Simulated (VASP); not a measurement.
# Zn5O in VASP: further runs

The runs below take Zn5O through single point, with PBE.

Everything below comes from runs of VASP 6.6.1. Logs are shortened: lines on timing, memory, paths and dates and some standing lists are left out, and cuts for length are marked.

### 1 The cell of the first run

The typed cell holds 6 atoms: a = 4.990 Å, b = 4.990 Å, c = 6.199 Å, α = 90.00°, β = 90.00°, γ = 120.00°.

The cell was generated, and may not be a known phase.

### 2 Single point, PBE

The input, INCAR:

```
PREC = Accurate
ENCUT = 520
EDIFF = 1E-7
ISMEAR = 0
SIGMA = 0.1
LREAL = False
LASPH = True
NELM = 60
ALGO = Normal
ISIF = 2
LWAVE = False
LCHARG = False
GGA = PE
NBANDS = 42
```

The input, KPOINTS:

```
Automatic mesh
0
Gamma
  6 6 4
```

The input, POSCAR:

```
Zn5O
1.0
    4.9898416340     -0.0000000036      0.0000000000
   -2.4949208139      4.3213296177      0.0000000000
    0.0000000000      0.0000000000      6.1986678100
Zn O
5 1
Direct
    0.0000000000      0.0000000000      0.9026893814
    0.5000000000      0.0000000000      0.6916939042
    0.0000000000      0.5000000000      0.6916939042
    0.5000000000      0.5000000000      0.6916939042
    0.0000000000      0.0000000000      0.4807666606
    0.0000000000      0.0000000000      0.1916907653
```

Potentials or basis: VASP PAW PBE potentials, release 64 (Zn, O).

Command:

```sh
$ cat potpaw_PBE.64/Zn/POTCAR potpaw_PBE.64/O/POTCAR > POTCAR
$ mpirun -np 1 vasp_std > vasp.out
```

OUTCAR:

```text
PREC = Accurate
   ENCUT = 520
   EDIFF = 1E-7
   ISMEAR = 0
   LREAL = False
   LASPH = True
   NELM = 60
   ISIF = 2
   GGA = PE

 ion  position               nearest neighbor table
   1  0.000  0.000  0.903-   6 1.79   5 2.62   4 2.82   4 2.82   2 2.82   2 2.82   3 2.82   3 2.82

   2  0.500  0.000  0.692-   3 2.49   3 2.49   4 2.49   4 2.49   5 2.82   5 2.82   1 2.82   1 2.82

   3  0.000  0.500  0.692-   2 2.49   2 2.49   4 2.49   4 2.49   5 2.82   5 2.82   1 2.82   1 2.82

   4  0.500  0.500  0.692-   3 2.49   3 2.49   2 2.49   2 2.49   5 2.82   5 2.82   1 2.82   1 2.82

   5  0.000  0.000  0.481-   6 1.79   1 2.62   4 2.82   4 2.82   2 2.82   2 2.82   3 2.82   3 2.82

   6  0.000  0.000  0.192-   1 1.79   5 1.79

  LATTYP: Found a hexagonal cell.
 ALAT       =     4.9898416340
 C/A-ratio  =     1.2422574231

  Lattice vectors:

 A1 = (   4.9898416340,  -0.0000000036,   0.0000000000)
 A2 = (  -2.4949208139,   4.3213296177,   0.0000000000)
 A3 = (   0.0000000000,   0.0000000000,   6.1986678100)

Analysis of symmetry for initial positions (statically):
=====================================================================
 Subroutine PRICEL returns:
 Original cell was already a primitive cell.

 Routine SETGRP: Setting up the symmetry group for a
 hexagonal supercell.

 Subroutine GETGRP returns: Found 12 space group operations
 (whereof 12 operations were pure point group operations)
 out of a pool of 24 trial point group operations.

The static configuration has the point symmetry C_6v.

Analysis of symmetry for dynamics (positions and initial velocities):
=====================================================================
 Subroutine PRICEL returns:
 Original cell was already a primitive cell.

 Routine SETGRP: Setting up the symmetry group for a
 hexagonal supercell.

 Subroutine GETGRP returns: Found 12 space group operations
 (whereof 12 operations were pure point group operations)
 out of a pool of 24 trial point group operations.

The dynamic configuration has the point symmetry C_6v.

 Subroutine INISYM returns: Found 12 space group operations
 (whereof 12 operations are pure point group operations),
 and found     1 'primitive' translations

----------------------------------------------------------------------------------------

                                     Primitive cell

  volume of cell :     133.6603

  direct lattice vectors                    reciprocal lattice vectors
     4.989841634 -0.000000004  0.000000000     0.200407162  0.115705129  0.000000000
    -2.494920814  4.321329618  0.000000000     0.000000000  0.231410258  0.000000000
     0.000000000  0.000000000  6.198667810     0.000000000  0.000000000  0.161324986

  length of vectors
     4.989841634  4.989841634  6.198667810     0.231410258  0.231410258  0.161324986

  position of ions in fractional coordinates (direct lattice)
     0.000000000  0.000000000  0.902689381
     0.500000000  1.000000000  0.691693904
     0.000000000  0.500000000  0.691693904
     0.500000000  0.500000000  0.691693904
     0.000000000  0.000000000  0.480766661
     0.000000000  0.000000000  0.191690765

  ion indices of the primitive-cell ions
   primitive index   ion index
                 1           1
                 2           2
                 3           3
                 4           4
                 5           5
                 6           6

----------------------------------------------------------------------------------------

 KPOINTS: Automatic mesh

Automatic generation of k-mesh.
 Grid dimensions read from file:
 generate k-points for:    6    6    4

 Generating k-lattice:

  Cartesian coordinates                     Fractional coordinates (reciprocal lattice)
     0.033401194  0.019284188  0.000000000     0.166666667  0.000000000  0.000000000
     0.000000000  0.038568376  0.000000000     0.000000000  0.166666667  0.000000000
     0.000000000  0.000000000  0.040331247     0.000000000  0.000000000  0.250000000

  Length of vectors
     0.038568376  0.038568376  0.040331247

  Shift w.r.t. Gamma in fractional coordinates (k-lattice)
     0.000000000  0.000000000  0.000000000

 Subroutine IBZKPT returns following result:
 ===========================================

 Found     21 irreducible k-points:

 Following reciprocal coordinates:
            Coordinates               Weight
  0.000000  0.000000  0.000000      1.000000
  0.166667  0.000000  0.000000      6.000000
  0.333333  0.000000  0.000000      6.000000
  0.500000  0.000000  0.000000      3.000000
  0.166667  0.166667  0.000000      6.000000
  0.333333  0.166667  0.000000     12.000000
[... 13 lines left out ...]
  0.333333  0.166667  0.500000     12.000000
  0.333333  0.333333  0.500000      2.000000
   k-points           NKPTS =     21   k-points in BZ     NKDIM =     21   number of bands    NBANDS=     42
   number of dos      NEDOS =    301   number of ions     NIONS =      6
   total plane-waves  NPLWV =  76800
   dimension x,y,z NGX =    40 NGY =   40 NGZ =   48
   dimension x,y,z NGXF=    80 NGYF=   80 NGZF=   96
   ions per type =               5   1
   NGX,Y,Z   is equivalent  to a cutoff of  13.33, 13.33, 12.87 a.u.
   NGXF,Y,Z  is equivalent  to a cutoff of  26.65, 26.65, 25.75 a.u.
 SYSTEM =  unknown system
   PREC   = accura    normal or accurate (medium, high low for compatibility)
   ISTART =      0    job   : 0-new  1-cont  2-samecut
   ICHARG =      2    charge: 1-file 2-atom 10-const
   ISPIN  =      1    spin polarized calculation?
   LNONCOLLINEAR =      F non collinear calculations
   LSORBIT =      F    spin-orbit coupling
   LASPH  =      T    aspherical Exc in radial PAW
   ENCUT  =  520.0 eV  38.22 Ry    6.18 a.u.   9.28  9.28 11.53*2*pi/ulx,y,z
   NELM   =     60;   NELMIN=  2; NELMDL= -5     # of ELM steps
   EDIFF  = 0.1E-06   stopping-criterion for ELM
   LREAL  =      F    real-space projection
   EDIFFG = 0.1E-05   stopping-criterion for IOM
   NSW    =      0    number of steps for IOM
   IBRION =     -1    ionic relax: 0-MD 1-quasi-New 2-CG
   NFREE  =      0    steps in history (QN), initial steepest desc. (CG)
   ISIF   =      2    stress and relaxation
   ISYM   =      2    0-nonsym 1-usesym 2-fastsym
   POTIM  = 0.5000    time-step for ionic-motion
   TEBEG  =    0.0;   TEEND  =   0.0 temperature during run
   PSTRESS=    0.0 pullay stress
   NELECT =      66.0000    total number of electrons
   NUPDOWN=      -1.0000    fix difference up-down
   EMIN   =  10.00;   EMAX   =-10.00  energy-range for DOS
   EFERMI =   0.00;   METHOD = LEGACY
   ISMEAR =     0;   SIGMA  =   0.10  broadening in eV -4-tet -1-fermi 0-gaus
   EFERMI_NEDOS =   21; number of points for ismear=-14 and -15
   IALGO  =     38    algorithm
   IMIX   =      4    mixing-type and parameters
     AMIX     =   0.40;   BMIX     =  1.00
     AMIX_MAG =   1.60;   BMIX_MAG =  1.00
  volume/ion in A,a.u.               =      22.28       150.33
  Fermi-wavevector in a.u.,A,eV,Ry     =   1.293963  2.445236 22.780794  1.674341
  Thomas-Fermi vector in A             =   2.425576
   LORBIT       =      0    0 simple, 1 ext, 2 COOP (PROOUT), +10 PAW based schemes
   GGA     = PE    functional components
   LHFCALC =     F    Hartree Fock is set to
   AEXX    =    0.0000 exact exchange contribution
   IVDW    =     0    specifies the selected vdW correction
   LEPSILON=     F    determine dielectric tensor
   LRPA    =     F    only Hartree local field effects (RPA)
 non-spin polarized calculation
 Gauss-broadening in eV      SIGMA  =   0.10
  energy-cutoff  :      520.00
  volume of cell :      133.66
 maximum number of plane-waves:      3636
 NGX is ok and might be reduce to    40

 number of electron      65.9999989 magnetization

 Free energy of the ion-electron system (eV)
  ---------------------------------------------------
  ext. energy  EPLUGINS =         0.00000000
  ---------------------------------------------------
  free energy    TOTEN  =       -10.82702453 eV

  energy without entropy =      -10.81916679  energy(sigma->0) =      -10.82309566

 E-fermi :  -0.0435     XC(G=0):  -8.5078

 val. band max:       -0.0472986475   @ k =   0.1667   0.1667   0.0000
 cond. band min:      -0.0329299217   @ k =   0.5000   0.0000   0.5000
 fundamental gap:      0.0143687257
 Fermi energy:        -0.0434581087

 k-point     1 :       0.0000    0.0000    0.0000
  band No.  band energies     occupation
      1     -17.4407      2.00000
      2      -9.2674      2.00000
      3      -8.5702      2.00000
      4      -8.3688      2.00000
      5      -8.3688      2.00000
      6      -8.0952      2.00000
[... 34 lines left out ...]
     41       6.1752      0.00000
     42       6.1752      0.00000

 k-point     2 :       0.1667    0.0000    0.0000
  band No.  band energies     occupation
      1     -17.4394      2.00000
      2      -9.0910      2.00000
      3      -8.4973      2.00000
      4      -8.3458      2.00000
      5      -8.2937      2.00000
      6      -8.0615      2.00000
[... 34 lines left out ...]
     41       6.0927      0.00000
     42       7.4111      0.00000

 k-point     3 :       0.3333    0.0000    0.0000
  band No.  band energies     occupation
      1     -17.4368      2.00000
      2      -8.7057      2.00000
      3      -8.3215      2.00000
      4      -8.2010      2.00000
      5      -8.0862      2.00000
      6      -8.0082      2.00000
[... 34 lines left out ...]
     41       6.5926      0.00000
     42       7.2149      0.00000

 k-point     4 :       0.5000    0.0000    0.0000
  band No.  band energies     occupation
      1     -17.4354      2.00000
      2      -8.5511      2.00000
      3      -8.1824      2.00000
      4      -8.0079      2.00000
      5      -7.9093      2.00000
      6      -7.8299      2.00000
[... 709 lines left out ...]
     41       7.0322      0.00000
     42       7.0991      0.00000

 k-point    20 :       0.3333    0.1667    0.5000
  band No.  band energies     occupation
      1     -17.4227      2.00000
      2      -8.5396      2.00000
      3      -8.4131      2.00000
      4      -8.1860      2.00000
      5      -8.0618      2.00000
      6      -7.9642      2.00000
[... 34 lines left out ...]
     41       8.0175      0.00000
     42       8.0807      0.00000

 k-point    21 :       0.3333    0.3333    0.5000
  band No.  band energies     occupation
      1     -17.4221      2.00000
      2      -8.4146      2.00000
      3      -8.1412      2.00000
      4      -8.1412      2.00000
      5      -8.0989      2.00000
      6      -7.9990      2.00000
[... 34 lines left out ...]
     41       8.2696      0.00000
     42       8.4302      0.00000

------------------------ aborting loop because EDIFF is reached ----------------------------------------

  FORCE on cell =-STRESS in cart. coord.  units (eV):
  Direction    XX          YY          ZZ          XY          YZ          ZX
  --------------------------------------------------------------------------------------
  -------------------------------------------------------------------------------------
  Total        0.1647222      0.1647222      0.5175681     -0.0000000      0.0000000     -0.0000000
  in kB        1.9745134      1.9745134      6.2040541     -0.0000000      0.0000000     -0.0000000
  external PRESSURE =       3.3843603 kB  Pullay stress =       0.0000000 kB

 VOLUME and BASIS-vectors are now :
 -----------------------------------------------------------------------------
  energy-cutoff  :      520.00
  volume of cell :      133.66
      direct lattice vectors                 reciprocal lattice vectors
     4.989841634 -0.000000004  0.000000000     0.200407162  0.115705129  0.000000000
    -2.494920814  4.321329618  0.000000000     0.000000000  0.231410258  0.000000000
     0.000000000  0.000000000  6.198667810     0.000000000  0.000000000  0.161324986

 POSITION                                       TOTAL-FORCE (eV/Angst)
 -----------------------------------------------------------------------------------
      0.00000      0.00000      5.59547         0.000000     -0.000000     -0.146295
      2.49492     -0.00000      4.28758        -0.000000      0.000000      0.000495
     -1.24746      2.16066      4.28758        -0.000000      0.000000      0.000495
      1.24746      2.16066      4.28758        -0.000000      0.000000      0.000495
      0.00000      0.00000      2.98011        -0.000000      0.000000      0.138170
      0.00000      0.00000      1.18823        -0.000000      0.000000      0.006640
 -----------------------------------------------------------------------------------
    total drift:                               -0.000001     -0.000002      0.003999

  FREE ENERGIE OF THE ION-ELECTRON SYSTEM (eV)
  ---------------------------------------------------
  free  energy   TOTEN  =       -10.8270245296 eV

  energy  without entropy=      -10.8191667854  energy(sigma->0) =      -10.82309566
```

Run time: 90 s. Hardware: 1 thread of Intel Xeon 6975P-C (Granite Rapids), shared host; peak memory 0.29 GiB.

Results:

```yaml
Free_energy: -10.8270 eV
Pressure: 0.3 GPa
Largest_force: 0.146 eV/Å
Band_gap_on_the_k_mesh: zero (bands 33 and 34 overlap by 2.11 eV)
```

Forces in eV/Å, atoms in the order of the input:
```
Zn   0.000  0.000 -0.146
Zn   0.000  0.000  0.000
Zn   0.000  0.000  0.000
Zn   0.000  0.000  0.000
Zn   0.000  0.000  0.138
O    0.000  0.000  0.007
```

Stress tensor (GPa, compression positive):
```
0.20 0.00 0.00
0.00 0.20 0.00
0.00 0.00 0.62
```

Levels at points of the mesh, in eV from the Fermi level:
```
           k point  band 31  band 32  band 33  band 34  band 35  band 36
(0.00, 0.00, 0.00)    -0.96    -0.13     0.16     0.16     0.72     1.54
(0.50, 0.00, 0.00)    -2.12    -1.58    -0.60     0.14     1.78     3.45
(0.00, 0.00, 0.50)    -1.65    -0.95    -0.63    -0.63     0.99     1.58
(0.50, 0.00, 0.50)    -1.91    -1.74    -1.62     0.01     0.72     3.89
```

### 3 Single point, PBE

The input, INCAR:

```
SYSTEM = Zn5O
ALGO = Normal
EDIFF = 1E-7
ENCUT = 520
GGA = PE
ISIF = 2
ISMEAR = 0
LASPH = .True.
LCHARG = .True.
LELF = .True.
LREAL = .False.
LVHAR = .True.
LWAVE = .False.
NBANDS = 42
NELM = 100
PREC = Accurate
SIGMA = 0.1
```

The input, KPOINTS:

```
k-points
0
Gamma
  12 12 6
  0 0 0
```

The input, POSCAR:

```
Zn5O
1.0
    5.0639661267      0.0000000000      0.0000000000
   -2.5319830634      4.3855233097      0.0000000000
    0.0000000000      0.0000000000      6.0215319661
Zn O
5 1
Direct
    0.0000000000      0.0000000000      0.7030514314
    0.5000000000      0.0000000000      0.5000000000
    0.0000000000      0.5000000000      0.5000000000
    0.5000000000      0.5000000000      0.5000000000
    0.0000000000      0.0000000000      0.2969485686
    0.0000000000      0.0000000000      0.0000000000
```

Potentials or basis: VASP PAW PBE potentials, release 64 (Zn, O).

Command:

```sh
$ cat potpaw_PBE.64/Zn/POTCAR potpaw_PBE.64/O/POTCAR > POTCAR
$ mpirun -np 1 vasp_std > vasp.out
```

OUTCAR:

```text
SYSTEM = Zn5O
   EDIFF = 1E-7
   ENCUT = 520
   GGA = PE
   ISIF = 2
   ISMEAR = 0
   LASPH = .True.
   LREAL = .False.
   NELM = 100
   PREC = Accurate

 ion  position               nearest neighbor table
   1  0.000  0.000  0.703-   6 1.79   5 2.45   2 2.81   2 2.81   4 2.81   4 2.81   3 2.81   3 2.81

   2  0.500  0.000  0.500-   3 2.53   3 2.53   4 2.53   4 2.53   1 2.81   1 2.81   5 2.81   5 2.81

   3  0.000  0.500  0.500-   4 2.53   4 2.53   2 2.53   2 2.53   1 2.81   5 2.81   1 2.81   5 2.81
[... 1294 lines left out ...]
  -------------------------------------------------------------------------------------
  Total        0.1726618      0.1726618      0.5995519     -0.0000000      0.0000000     -0.0000000
  in kB        2.0686525      2.0686525      7.1832038     -0.0000000      0.0000000     -0.0000000
  external PRESSURE =       3.7735029 kB  Pullay stress =       0.0000000 kB

 VOLUME and BASIS-vectors are now :
 -----------------------------------------------------------------------------
  energy-cutoff  :      520.00
  volume of cell :      133.73
      direct lattice vectors                 reciprocal lattice vectors
     5.063966127  0.000000000  0.000000000     0.197473675  0.114011479  0.000000000
    -2.531983063  4.385523310  0.000000000     0.000000000  0.228022959  0.000000000
     0.000000000  0.000000000  6.021531966     0.000000000  0.000000000  0.166070695

 POSITION                                       TOTAL-FORCE (eV/Angst)
 -----------------------------------------------------------------------------------
      0.00000      0.00000      4.23345         0.000000     -0.000000     -0.121253
      2.53198      0.00000      3.01077         0.000000     -0.000000     -0.000000
     -1.26599      2.19276      3.01077         0.000000     -0.000000     -0.000000
      1.26599      2.19276      3.01077         0.000000     -0.000000     -0.000000
      0.00000      0.00000      1.78809        -0.000000      0.000000      0.121253
      0.00000      0.00000      0.00000         0.000000     -0.000000     -0.000000
 -----------------------------------------------------------------------------------
    total drift:                               -0.000000      0.000000     -0.000000

  FREE ENERGIE OF THE ION-ELECTRON SYSTEM (eV)
  ---------------------------------------------------
  free  energy   TOTEN  =       -10.8174524975 eV

  energy  without entropy=      -10.8078239136  energy(sigma->0) =      -10.81263821
```

stdout:

```text
POSCAR found type information on POSCAR ZnO
 POSCAR found :  2 types and       6 ions
 scaLAPACK will be used
 LDA part: xc-table for (Slater+PW92), standard interpolation
 POSCAR, INCAR and KPOINTS ok, starting setup
 FFT: planning ... GRIDC
 FFT: planning ... GRID_SOFT
 FFT: planning ... GRID
 WAVECAR not read
 entering main loop
```

It took 4.6 min on 1 thread of Intel Xeon 6975P-C (Granite Rapids), shared host; peak memory 0.46 GiB.

What came out:

```yaml
Free_energy: -10.8175 eV
Pressure: 0.4 GPa
Largest_force: 0.121 eV/Å
Band_gap_on_the_k_mesh: zero (bands 33 and 34 overlap by 2.40 eV)
```

Forces in eV/Å, atoms in the order of the input:
```
Zn   0.000  0.000 -0.121
Zn   0.000  0.000  0.000
Zn   0.000  0.000  0.000
Zn   0.000  0.000  0.000
Zn   0.000  0.000  0.121
O    0.000  0.000  0.000
```

Stress tensor (GPa, compression positive):
```
0.21 0.00 0.00
0.00 0.21 0.00
0.00 0.00 0.72
```
